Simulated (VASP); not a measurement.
Here is a VASP 6.6.1 calculation.

The input INCAR:

```
SYSTEM = MgSe
ALGO     = Normal         ! electronic algorithm
EDIFF    = 1E-6           ! SCF threshold, eV
ENCUT    = 600            ! plane-wave cutoff, eV
GGA      = PS             ! functional
GGA_COMPAT= .FALSE.      
ISIF     = 2              ! what is computed and relaxed
ISMEAR   = 0              ! smearing method
LASPH    = .TRUE.         ! aspherical terms in the spheres
LCHARG   = .TRUE.         ! write CHGCAR
LELF     = .TRUE.         ! ELF
LREAL    = .FALSE.        ! projectors in reciprocal space
LVHAR    = .TRUE.       
LWAVE    = .FALSE.        ! write WAVECAR
NBANDS   = 16             ! bands
NELM     = 120            ! most SCF steps
PREC     = Accurate       ! precision mode
SIGMA    = 0.02           ! smearing width, eV
```

The input KPOINTS:

```
k-points
0
G
  6 4 6
  0 0 0
```

Contents of POSCAR:

```
MgSe
1.0
    4.1052222579      0.0000000000      0.0000000000
    0.0000000000      5.8056610184      0.0000000000
    0.0000000000      0.0000000000      4.2931801565
Mg Se
2 2
Direct
    0.0000000000     -0.0047434716     -0.0000050500
    0.5000000000      0.4952565284      0.4999949500
    0.5000000000      0.2547434716     -0.0000050500
    0.0000000000      0.7547434716      0.4999949500
```

Potentials or basis: VASP PAW PBE potentials, release 64 (Mg, Se).

The run is started by

```console
$ cat potpaw_PBE.64/Mg/POTCAR potpaw_PBE.64/Se/POTCAR > POTCAR
$ mpirun -np 1 vasp_std > vasp.out
```

**Question.** Predict the band gap on the k mesh.

**Answer.** 2.47 eV.

**Question.** Predict the pressure.

**Answer.** 1.0 GPa.

Stress tensor (GPa, compression positive):
```
1.93 0.00 0.00
0.00 1.21 0.00
0.00 0.00 0.00
```

Caveat: the PAW data sets were made with another functional, which shifts forces and pressure a little.

Cost: the PBEsol single point behind this (4 atoms in its input) took 2.7 min of wall time on one MPI rank of AMD EPYC 7R13. The host was shared with other jobs.
